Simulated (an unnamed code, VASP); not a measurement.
# SiO2 in VASP and in the unnamed code

File POSCAR:

```
SiO2
1.0
    4.7942166900      0.0000000000      0.0000000000
   -2.3971083400      4.1519123900      0.0000000000
    0.0000000000      0.0000000000      5.3284725300
O Si
6 3
Direct
    0.4090000000      0.2950000000      0.7670000000
    0.7050000000      0.1140000000      0.4336700000
    0.8860000000      0.5910000000      0.1003300000
    0.2950000000      0.4090000000      0.2330000000
    0.1140000000      0.7050000000      0.5663300000
    0.5910000000      0.8860000000      0.8996700000
    0.4560000000      0.0000000000      0.6667000000
    0.0000000000      0.4560000000      0.3333700000
    0.5440000000      0.5440000000      0.0000300000
```

File INCAR.step1:

```
SYSTEM = SiO2
ALGO = Normal
EDIFF = 1E-5
ENCUT = 660
GGA = PE
GGA_COMPAT = .FALSE.
ISMEAR = -1
ISYM = 0
LASPH = .TRUE.
LCHARG = .FALSE.
LREAL = .FALSE.
LWAVE = .TRUE.
NBANDS = 34
NELM = 120
PREC = Accurate
SIGMA = 0.1
```

File INCAR.step2:

```
SYSTEM = SiO2
ALGO = Normal
EDIFF = 1E-6
ENCUT = 660
GGA_COMPAT = .FALSE.
ISIF = 2
ISMEAR = -1
ISTART = 1
ISYM = 0
LASPH = .TRUE.
LCHARG = .FALSE.
LMIXTAU = .TRUE.
LREAL = .FALSE.
LWAVE = .FALSE.
METAGGA = R2SCAN
NBANDS = 34
NELM = 120
PREC = Accurate
SIGMA = 0.1
```

File KPOINTS:

```
k-points
0
G
  4 4 4
  0 0 0
```

Input for the unnamed code:

```yaml
crystal:
  lattice:
    - [4.79421669, 0.0, 0.0]
    - [-2.39710834, 4.15191239, 0.0]
    - [0.0, 0.0, 5.32847253]
  atoms:
    - { symbol: O, position: [0.409, 0.295, 0.767] }
    - { symbol: O, position: [0.705, 0.114, 0.43367] }
    - { symbol: O, position: [0.886, 0.591, 0.10033] }
    - { symbol: O, position: [0.295, 0.409, 0.233] }
    - { symbol: O, position: [0.114, 0.705, 0.56633] }
    - { symbol: O, position: [0.591, 0.886, 0.89967] }
    - { symbol: Si, position: [0.456, 0.0, 0.6667] }
    - { symbol: Si, position: [0.0, 0.456, 0.33337] }
    - { symbol: Si, position: [0.544, 0.544, 3.0e-05] }
  symmetry: { detect: false }
kpoints:
  mp_grid: { grid: [4, 4, 4], shift: [0, 0, 0] }
magnetization:
  spin_polarized: false
scf:
  occupations: { method: fermi_dirac }
hamiltonian:
  pseudopotentials: { kind: paw }
  xc: r2scan
basis:
  ecutwfc: 500
output:
  forces: true
  stress: true
  eigenvalues: true
```

Alike in both runs: task single point; functional r2SCAN; k mesh 4 × 4 × 4; no spin polarisation.

```csv
,VASP,unnamed code
version,VASP 6.6.1,unnamed code
potentials or method,"VASP PAW PBE potentials, release 64 (O, Si)",PAW plane waves
plane-wave cutoff (eV),660,500
occupations,"fermi-dirac, width 0.1 eV",fermi-dirac
valence electrons in the cell,48,48
```

|  | VASP | unnamed code | unnamed code less VASP |
| --- | --- | --- | --- |
| gap on the k mesh at the Fermi level (eV) | 6.77 | 6.76 | -0.006 |
| pressure (GPa) | -0.7 | -0.6 | +0.06 |
| traceless stress, the component that is largest in VASP (GPa) | 1.67 | 1.61 | -0.065 |
| rms of the force components (eV/Å) | 0.327 | 0.320 | -0.0070 |

VASP's potentials were made for PBE, not for r2SCAN. Atom by atom the forces differ by 0.011 eV/Å (rms over components).

Time and hardware:

- unnamed code: 13 s of wall time on 1 thread of an Intel Xeon 6975P-C (Granite Rapids), started by `dft run input.yaml --threads 1 --pin off --max-ram 2560MiB --backend cpu --events-out ev --progress --plain --runs-dir out`.

Each run was timed once on a shared host, so it is rough. A time includes anything else that the run computed. The unnamed code was a development build.
